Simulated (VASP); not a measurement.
# P (Pm-3m) in VASP: a series of runs

P is run at these levels: PBEsol+D3(BJ); tasks: relaxation of cell and atoms.

All numbers are computed with VASP 6.6.1; they aren't measurements. Logs are shortened: lines on timing, memory, paths and dates and some standing lists are left out, and cuts for length are marked.

### 1 The cell of the first run

It takes space group Pm-3m (No. 221, cubic). Conventional cell: a = 2.374 Å, b = 2.374 Å, c = 2.374 Å, α = 90.00°, β = 90.00°, γ = 90.00°. P (site symmetry m-3m) has 6 P at 2.37 Å within 3.1 Å.

This isn't the form of P at room conditions, which is orthorhombic.

### 2 Relaxation of cell and atoms, PBEsol+D3(BJ), target pressure 1e-06 GPa, at which the enthalpy is minimised

Input file INCAR:

```
PREC     = Accurate       # precision mode
ENCUT    = 500            # plane-wave cutoff, eV
EDIFF    = 1E-7           # SCF threshold, eV
ISMEAR   = 0              # smearing method
SIGMA    = 0.1            # smearing width, eV
LREAL    = F              # projectors in reciprocal space
LASPH    = T              # aspherical terms in the spheres
NELM     = 120            # most SCF steps
ALGO     = Normal         # electronic algorithm
ISIF     = 3              # what is computed and relaxed
LWAVE    = F              # write WAVECAR
LCHARG   = F              # write CHGCAR
GGA      = PS             # functional
IVDW     = 12             # dispersion correction
IBRION   = 2              # ionic algorithm
NSW      = 70             # ionic steps
EDIFFG   = -0.004         # ionic threshold
PSTRESS  = 9.999999999999999e-06
GGA_COMPAT= F            
NELMIN   = 4
```

Input file KPOINTS:

```
regular mesh
0
Gamma
  18 18 18
```

Input file POSCAR:

```
P
1.0
    2.3742222663      0.0000000000      0.0000000000
    0.0000000000      2.3742222663      0.0000000000
    0.0000000000      0.0000000000      2.3742222663
P
1
Direct
    0.0000000000      0.0000000000      0.0000000000
```

Potentials or basis: VASP PAW PBE potentials, release 64 (P).

Run with:

```console
$ cat potpaw_PBE.64/P/POTCAR > POTCAR
$ mpirun -np 1 vasp_std > vasp.out
```

OUTCAR:

```text
PREC = Accurate
   ENCUT = 500
   EDIFF = 1E-7
   ISMEAR = 0
   LREAL = F
   LASPH = T
   NELM = 120
   ISIF = 3
   GGA = PS
   IVDW = 12
   IBRION = 2
   NSW = 70
   EDIFFG = -0.004
   PSTRESS = 9.999999999999999e-06
   NELMIN = 4
 IVDW          = 12

 ion  position               nearest neighbor table
   1  0.000  0.000  0.000-

  LATTYP: Found a simple cubic cell.
 ALAT       =     2.3742222663

  Lattice vectors:

 A1 = (   2.3742222663,   0.0000000000,   0.0000000000)
 A2 = (   0.0000000000,   2.3742222663,   0.0000000000)
 A3 = (   0.0000000000,   0.0000000000,   2.3742222663)

Analysis of symmetry for initial positions (statically):
=====================================================================
 Subroutine PRICEL returns:
 Original cell was already a primitive cell.

 Routine SETGRP: Setting up the symmetry group for a
 simple cubic supercell.

 Subroutine GETGRP returns: Found 48 space group operations
 (whereof 48 operations were pure point group operations)
 out of a pool of 48 trial point group operations.

The static configuration has the point symmetry O_h .

Analysis of symmetry for dynamics (positions and initial velocities):
=====================================================================
 Subroutine PRICEL returns:
 Original cell was already a primitive cell.

 Routine SETGRP: Setting up the symmetry group for a
 simple cubic supercell.

 Subroutine GETGRP returns: Found 48 space group operations
 (whereof 48 operations were pure point group operations)
 out of a pool of 48 trial point group operations.

The dynamic configuration has the point symmetry O_h .

 Subroutine INISYM returns: Found 48 space group operations
 (whereof 48 operations are pure point group operations),
 and found     1 'primitive' translations

----------------------------------------------------------------------------------------

                                     Primitive cell

  volume of cell :      13.3833

  direct lattice vectors                    reciprocal lattice vectors
     2.374222266  0.000000000  0.000000000     0.421190558  0.000000000  0.000000000
     0.000000000  2.374222266  0.000000000     0.000000000  0.421190558  0.000000000
     0.000000000  0.000000000  2.374222266     0.000000000  0.000000000  0.421190558

  length of vectors
     2.374222266  2.374222266  2.374222266     0.421190558  0.421190558  0.421190558

  position of ions in fractional coordinates (direct lattice)
     0.000000000  0.000000000  0.000000000

  ion indices of the primitive-cell ions
   primitive index   ion index
                 1           1

----------------------------------------------------------------------------------------

 KPOINTS: regular mesh

Automatic generation of k-mesh.
 Grid dimensions read from file:
 generate k-points for:   18   18   18

 Generating k-lattice:

  Cartesian coordinates                     Fractional coordinates (reciprocal lattice)
     0.023399475  0.000000000  0.000000000     0.055555556  0.000000000  0.000000000
     0.000000000  0.023399475  0.000000000     0.000000000  0.055555556  0.000000000
     0.000000000  0.000000000  0.023399475     0.000000000  0.000000000  0.055555556

  Length of vectors
     0.023399475  0.023399475  0.023399475

  Shift w.r.t. Gamma in fractional coordinates (k-lattice)
     0.000000000  0.000000000  0.000000000

 Subroutine IBZKPT returns following result:
 ===========================================

 Found    220 irreducible k-points:

 Following reciprocal coordinates:
            Coordinates               Weight
  0.000000  0.000000  0.000000      1.000000
  0.055556  0.000000  0.000000      6.000000
  0.111111  0.000000  0.000000      6.000000
  0.166667  0.000000  0.000000      6.000000
  0.222222  0.000000  0.000000      6.000000
  0.277778  0.000000  0.000000      6.000000
[... 16 lines left out ...]
  0.277778  0.111111  0.000000     24.000000
  0.333333  0.111111  0.000000     24.000000
 [... further k-points ...]
   k-points           NKPTS =    220   k-points in BZ     NKDIM =    220   number of bands    NBANDS=      6
   number of dos      NEDOS =    301   number of ions     NIONS =      1
   total plane-waves  NPLWV =   5832
   dimension x,y,z NGX =    18 NGY =   18 NGZ =   18
   dimension x,y,z NGXF=    36 NGYF=   36 NGZF=   36
   ions per type =               1
   NGX,Y,Z   is equivalent  to a cutoff of  12.60, 12.60, 12.60 a.u.
   NGXF,Y,Z  is equivalent  to a cutoff of  25.21, 25.21, 25.21 a.u.
 SYSTEM =  unknown system
   PREC   = accura    normal or accurate (medium, high low for compatibility)
   ISTART =      0    job   : 0-new  1-cont  2-samecut
   ICHARG =      2    charge: 1-file 2-atom 10-const
   ISPIN  =      1    spin polarized calculation?
   LNONCOLLINEAR =      F non collinear calculations
   LSORBIT =      F    spin-orbit coupling
   LASPH  =      T    aspherical Exc in radial PAW
   ENCUT  =  500.0 eV  36.75 Ry    6.06 a.u.   4.33  4.33  4.33*2*pi/ulx,y,z
   NELM   =    120;   NELMIN=  4; NELMDL= -5     # of ELM steps
   EDIFF  = 0.1E-06   stopping-criterion for ELM
   LREAL  =      F    real-space projection
   EDIFFG = -.4E-02   stopping-criterion for IOM
   NSW    =     70    number of steps for IOM
   IBRION =      2    ionic relax: 0-MD 1-quasi-New 2-CG
   NFREE  =      1    steps in history (QN), initial steepest desc. (CG)
   ISIF   =      3    stress and relaxation
   ISYM   =      2    0-nonsym 1-usesym 2-fastsym
   POTIM  = 0.5000    time-step for ionic-motion
   TEBEG  =    0.0;   TEEND  =   0.0 temperature during run
   PSTRESS=    0.0 pullay stress
   NELECT =       5.0000    total number of electrons
   NUPDOWN=      -1.0000    fix difference up-down
   EMIN   =  10.00;   EMAX   =-10.00  energy-range for DOS
   EFERMI =   0.00;   METHOD = LEGACY
   ISMEAR =     0;   SIGMA  =   0.10  broadening in eV -4-tet -1-fermi 0-gaus
   EFERMI_NEDOS =   21; number of points for ismear=-14 and -15
   IALGO  =     38    algorithm
   IMIX   =      4    mixing-type and parameters
     AMIX     =   0.40;   BMIX     =  1.00
     AMIX_MAG =   1.60;   BMIX_MAG =  1.00
  volume/ion in A,a.u.               =      13.38        90.32
  Fermi-wavevector in a.u.,A,eV,Ry     =   1.179081  2.228139 18.915239  1.390231
  Thomas-Fermi vector in A             =   2.315398
   LORBIT       =      0    0 simple, 1 ext, 2 COOP (PROOUT), +10 PAW based schemes
   GGA     = PS    functional components
   LHFCALC =     F    Hartree Fock is set to
   AEXX    =    0.0000 exact exchange contribution
   IVDW    =    12    specifies the selected vdW correction
   LEPSILON=     F    determine dielectric tensor
   LRPA    =     F    only Hartree local field effects (RPA)
 conjugate gradient relaxation of ions
 non-spin polarized calculation
 Gauss-broadening in eV      SIGMA  =   0.10
  energy-cutoff  :      500.00
  volume of cell :       13.38
 maximum number of plane-waves:       356
 NGX is ok and might be reduce to    18

--------------------------------------- Ionic step        1  -------------------------------------------

 number of electron       5.0000001 magnetization

 Free energy of the ion-electron system (eV)
  ---------------------------------------------------
  ext. energy  EPLUGINS =         0.00000000
  ---------------------------------------------------
  free energy    TOTEN  =        -5.74536190 eV

  energy without entropy =       -5.74376845  energy(sigma->0) =       -5.74456518

------------------------ aborting loop because EDIFF is reached ----------------------------------------

 Edisp (eV)   -0.42389

 E8    (eV) :    -0.2516

  FORCE on cell =-STRESS in cart. coord.  units (eV):
  Direction    XX          YY          ZZ          XY          YZ          ZX
  --------------------------------------------------------------------------------------
  -------------------------------------------------------------------------------------
  Total       0.25360     0.25360     0.25360     0.00000    -0.00000     0.00000
  in kB      30.36000    30.36000    30.36000     0.00000    -0.00000     0.00000
  external pressure =       30.36 kB  Pullay stress =        0.00 kB

 VOLUME and BASIS-vectors are now :
 -----------------------------------------------------------------------------
  energy-cutoff  :      500.00
  volume of cell :       13.38
      direct lattice vectors                 reciprocal lattice vectors
     2.374222266  0.000000000  0.000000000     0.421190558  0.000000000  0.000000000
     0.000000000  2.374222266  0.000000000     0.000000000  0.421190558  0.000000000
     0.000000000  0.000000000  2.374222266     0.000000000  0.000000000  0.421190558
[... 48 lines left out ...]
  FREE ENERGIE OF THE ION-ELECTRON SYSTEM (eV)
  ---------------------------------------------------
  free  energy   TOTEN  =        -6.1705917591 eV

  energy  without entropy=       -6.1687589231  energy(sigma->0) =       -6.16967534

  enthalpy is  TOTEN    =        -6.1705916725 eV   P V=        0.0000000866

--------------------------------------- Ionic step        3  -------------------------------------------

 number of electron       4.9999999 magnetization

 Free energy of the ion-electron system (eV)
  ---------------------------------------------------
  ext. energy  EPLUGINS =         0.00000000
  ---------------------------------------------------
  free energy    TOTEN  =        -5.75715038 eV

  energy without entropy =       -5.75537562  energy(sigma->0) =       -5.75626300

 E-fermi :  10.4316     XC(G=0): -11.6528

 val. band max:       10.4307485055   @ k =   0.5000   0.5000   0.4444
 cond. band min:      10.4933350727   @ k =   0.1667   0.1111   0.1111
 fundamental gap:      0.0625865672
 Fermi energy:        10.4315997275

 k-point     1 :       0.0000    0.0000    0.0000
  band No.  band energies     occupation
      1      -6.6595      2.00000
      2      15.8728      0.00000
      3      15.8728      0.00000
      4      15.8728      0.00000
      5      17.2636      0.00000
      6      17.2636      0.00000

 k-point     2 :       0.0556    0.0000    0.0000
  band No.  band energies     occupation
      1      -6.5853      2.00000
      2      14.3064      0.00000
      3      15.9320      0.00000
      4      15.9320      0.00000
      5      17.3231      0.00000
      6      18.7390      0.00000
[... 181 lines left out ...]
 k-point    23 :       0.2778    0.1111    0.0000
  band No.  band energies     occupation
      1      -4.5428      2.00000
      2       6.5519      2.00000
      3      13.8926      0.00000
      4      17.5085      0.00000
      5      20.8213      0.00000
      6      25.0571      0.00000

 k-point    24 :       0.3333    0.1111    0.0000
  band No.  band energies     occupation
      1      -3.7763      2.00000
      2       4.8385      2.00000
      3      14.4656      0.00000
      4      18.0497      0.00000
      5      21.3352      0.00000
      6      24.1491      0.00000

 [... further k-points ...]

------------------------ aborting loop because EDIFF is reached ----------------------------------------

 Edisp (eV)   -0.41472

 E8    (eV) :    -0.2461

  FORCE on cell =-STRESS in cart. coord.  units (eV):
  Direction    XX          YY          ZZ          XY          YZ          ZX
  --------------------------------------------------------------------------------------
  -------------------------------------------------------------------------------------
  Total       0.00113     0.00113     0.00113    -0.00000     0.00000    -0.00000
  in kB       0.13216     0.13216     0.13216    -0.00000     0.00000    -0.00000
  external pressure =        0.13 kB  Pullay stress =        0.00 kB

 VOLUME and BASIS-vectors are now :
 -----------------------------------------------------------------------------
  energy-cutoff  :      500.00
  volume of cell :       13.67
      direct lattice vectors                 reciprocal lattice vectors
     2.391078118 -0.000000000  0.000000000     0.418221384 -0.000000000  0.000000000
     0.000000000  2.391078118 -0.000000000     0.000000000  0.418221384  0.000000000
    -0.000000000 -0.000000000  2.391078118    -0.000000000  0.000000000  0.418221384

 POSITION                                       TOTAL-FORCE (eV/Angst)
 -----------------------------------------------------------------------------------
      0.00000      0.00000      0.00000        -0.000000     -0.000000      0.000000
 -----------------------------------------------------------------------------------
    total drift:                                0.000000      0.000000      0.000000

  FREE ENERGIE OF THE ION-ELECTRON SYSTEM (eV)
  ---------------------------------------------------
  free  energy   TOTEN  =        -6.1718734886 eV

  energy  without entropy=       -6.1700987264  energy(sigma->0) =       -6.17098611

  enthalpy is  TOTEN    =        -6.1718734033 eV   P V=        0.0000000853

 reached required accuracy - stopping structural energy minimisation
```

Wall time 17 s (1 thread of Intel Xeon (Emerald Rapids), shared host); peak memory 0.13 GiB.

What came out:

| Property | Result |
| --- | --- |
| Free energy | -6.1719 eV |
| Relaxed volume | 13.67 Å³/atom |
| Relaxed cell | a = 2.391 Å, b = 2.391 Å, c = 2.391 Å, α = 90.00°, β = 90.00°, γ = 90.00° |
| Space group after relaxing (to 0.1 Å) | Pm-3m (No. 221) |
| Energy change on relaxing (the run minimises the enthalpy) | -2.6 meV/atom |
| Ionic steps | 3 |
| Pressure after relaxing | 0.0 GPa |
| Band gap on the k mesh | zero (an odd number of electrons rules out a gap without spin polarisation) |
| Dispersion energy per atom | -0.415 eV |

Step by step:
```
step  energy change (eV)  largest force (eV/Å)  pressure (GPa)  volume (Å³)
   1              0.0000                0.0000            3.04        13.38
   2             -0.0013                0.0000           -1.96        13.88
   3             -0.0026                0.0000            0.01        13.67
```

Final structure:
```yaml
crystal:
  lattice:
    - [2.39108, 0.00000, 0.00000]
    - [0.00000, 2.39108, 0.00000]
    - [0.00000, 0.00000, 2.39108]
  atoms:
    - { symbol: P, position: [0.00000, 0.00000, 0.00000] }
```

Caveat: the cell is relaxed towards a set pressure, so the run minimises the enthalpy, not the energy; the PAW data sets were made with another functional, which shifts forces and pressure a little; an odd number of electrons without spin polarisation forces a metal; a magnetic or distorted state may lie lower.

### 3 Relaxation of cell and atoms, PBEsol+D3(BJ), target pressure 18.75 GPa, at which the enthalpy is minimised

This run uses another cell than the first one, of 12.67 Å³/atom.

Input file INCAR:

```
SYSTEM = P
ALGO = Normal ; EDIFF = 1E-7
EDIFFG = -0.004 ; ENCUT = 500
GGA = PS ; GGA_COMPAT = .FALSE.
IBRION = 2 ; ISIF = 3
ISMEAR = 0 ; IVDW = 12
LASPH = .TRUE. ; LCHARG = .FALSE.
LREAL = .FALSE. ; LWAVE = .FALSE.
NELM = 120 ; NELMIN = 4
NSW = 70 ; PREC = Accurate
PSTRESS = 187.5 ; SIGMA = 0.1
```

Input file KPOINTS:

```
k-points
0
G
  18 18 18
  0 0 0
```

Input file POSCAR:

```
P
1.0
    2.3312967471      0.0000000000      0.0000000000
    0.0000000000      2.3312967471      0.0000000000
    0.0000000000      0.0000000000      2.3312967471
P
1
Direct
    0.0000000000      0.0000000000      0.0000000000
```

Potentials or basis: VASP PAW PBE potentials, release 64 (P).

Run with:

```console
$ cat potpaw_PBE.64/P/POTCAR > POTCAR
$ mpirun -np 1 vasp_std > vasp.out
```

It took 26 s on 1 thread of Intel Xeon (Emerald Rapids), shared host; peak memory 0.14 GiB.

It converged, with:

* Free energy: -6.0980 eV
* Relaxed volume: 12.29 Å³/atom
* Relaxed cell: a = 2.308 Å, b = 2.308 Å, c = 2.308 Å, α = 90.00°, β = 90.00°, γ = 90.00°
* Space group after relaxing (to 0.1 Å): Pm-3m (No. 221)
* Energy change on relaxing (the run minimises the enthalpy): +37.2 meV/atom
* Ionic steps: 4
* Pressure after relaxing: 18.8 GPa
* Band gap on the k mesh: zero (an odd number of electrons rules out a gap without spin polarisation)
* Dispersion energy per atom: -0.463 eV

The path:
```csv
step,energy change (eV),largest force (eV/Å),pressure (GPa),volume (Å³)
1,0.0000,0.0000,12.58,12.67
2,0.1090,0.0000,28.16,11.80
3,0.0364,0.0000,18.64,12.30
4,0.0372,0.0000,18.78,12.29
```

Final structure:
```
P
1.0
     2.30759    0.00000    0.00000
     0.00000    2.30759    0.00000
     0.00000    0.00000    2.30759
P
1
Cartesian
  0.0000 0.0000 0.0000
```

Levels at points of the mesh, in eV from the Fermi level:
| k point | band 1 | band 2 | band 3 | band 4 | band 5 | band 6 |
| --- | --- | --- | --- | --- | --- | --- |
| (0.00, 0.00, 0.00) | -18.29 | 6.07 | 6.07 | 6.07 | 6.66 | 6.66 |
| (0.50, 0.00, 0.00) | -13.01 | -10.20 | 9.65 | 9.70 | 9.70 | 15.19 |
| (0.50, 0.50, 0.00) | -7.17 | -6.07 | -6.07 | -0.16 | 13.12 | 18.18 |
| (0.50, 0.50, 0.50) | -2.27 | -2.27 | -2.27 | 0.62 | 4.10 | 4.10 |

Caveat: the cell is relaxed towards a set pressure, so the run minimises the enthalpy, not the energy; the PAW data sets were made with another functional, which shifts forces and pressure a little; an odd number of electrons without spin polarisation forces a metal; a magnetic or distorted state may lie lower.

The gap in the log of VASP goes by the Fermi energy; the results here count the filled bands.